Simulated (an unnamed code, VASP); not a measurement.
## One calculation of NbInS4, two programs

Contents of INCAR:

```
SYSTEM = NbInS4
PREC = Accurate
ENCUT = 520
EDIFF = 1E-7
ISMEAR = 0
SIGMA = 0.1
LREAL = .FALSE.
LASPH = .TRUE.
NELM = 150
ALGO = Normal
ISIF = 2
LWAVE = .FALSE.
LCHARG = .TRUE.
ISPIN = 2
MAGMOM = 2.72 0.05 -0.12 -0.12 -0.12 -0.12
LORBIT = 11
LMAXMIX = 4
GGA = PE
LELF = .TRUE.
LVHAR = .TRUE.
NBANDS = 38
```

The input KPOINTS:

```
regular mesh
0
G
  4 4 4
  0 0 0
```

Contents of POSCAR:

```
NbInS4
1.0
    0.0000000000      4.1334145800      4.1334145800
    4.1334145800      0.0000000000      4.1334145800
    4.1334145800      4.1334145800      0.0000000000
Nb In S
1 1 4
Direct
    0.7500000000      0.7500000000      0.7500000000
    0.0000000000      0.0000000000      0.0000000000
    0.8706559800      0.3764480100      0.3764480100
    0.3764480100      0.3764480100      0.3764480100
    0.3764480100      0.8706559800      0.3764480100
    0.3764480100      0.3764480100      0.8706559800
```

Input for the unnamed code:

```yaml
crystal:
  lattice:
    - [0.0, 4.13341458, 4.13341458]
    - [4.13341458, 0.0, 4.13341458]
    - [4.13341458, 4.13341458, 0.0]
  atoms:
    - { symbol: Nb, position: [0.75, 0.75, 0.75] }
    - { symbol: In, position: [0.0, 0.0, 0.0] }
    - { symbol: S, position: [0.87065598, 0.37644801, 0.37644801] }
    - { symbol: S, position: [0.37644801, 0.37644801, 0.37644801] }
    - { symbol: S, position: [0.37644801, 0.87065598, 0.37644801] }
    - { symbol: S, position: [0.37644801, 0.37644801, 0.87065598] }
basis:
  ecutwfc: 420
kpoints:
  mp_grid: { grid: [4, 4, 4] }
hamiltonian:
  xc: pbe
scf:
  occupations: { method: gaussian, width: 0.1 }
  lower_state_search: "off"
output:
  forces: true
  stress: true
  eigenvalues: true
  populations: true
magnetization:
  spin_polarized: true
```

Change from the starting cell: species swapped into the MgBe4Cu type (F-43m, No. 216).

Alike in both runs: task single point; functional PBE; k mesh 4 × 4 × 4; occupations gaussian, width 0.1 eV; collinear spin.

|  | VASP | unnamed code |
| --- | --- | --- |
| version | VASP 6.6.1 | unnamed code |
| potentials or method | VASP PAW PBE potentials, release 64 (Nb_sv, In_d, S) | scalar-relativistic, plane waves, PAW |
| plane-wave cutoff (eV) | 520 | 420 |
| valence electrons in the cell | 50 | 50 |

|  | VASP | unnamed code | unnamed code less VASP |
| --- | --- | --- | --- |
| gap on the k mesh at the Fermi level (eV) | none | none | - |
| pressure (GPa) | -9.1 | -9.1 | +0.06 |
| rms of the force components (eV/Å) | 0.026 | 0.028 | +0.0016 |
| net moment per atom (μB) | 0.43 | 0.43 | -0.001 |
| size of the moment on the site where the two differ most (μB) | 2.13 | 2.47 | +0.344 |

Site moments also hang on the region over which each program counts them. Atom by atom the forces differ by 0.002 eV/Å (rms over components). A gap of «none» marks a metal or a gap that the smearing closes. The functional is the same, so the differences come from potentials, cutoffs and numerics. The unnamed code's warnings: no starting moments.

Run times:

- unnamed code: 11 s of wall time on 1 thread of an Intel Xeon at 2.7 GHz, started by `dft run input.yaml --threads 1 --pin off --max-ram 2560MiB --backend cpu --events-out ev --progress --plain --runs-dir out`.

Each time is that of a single run on a host shared with other jobs, which can slow it. A run may also have computed things that aren't shown. The unnamed code was a development build.
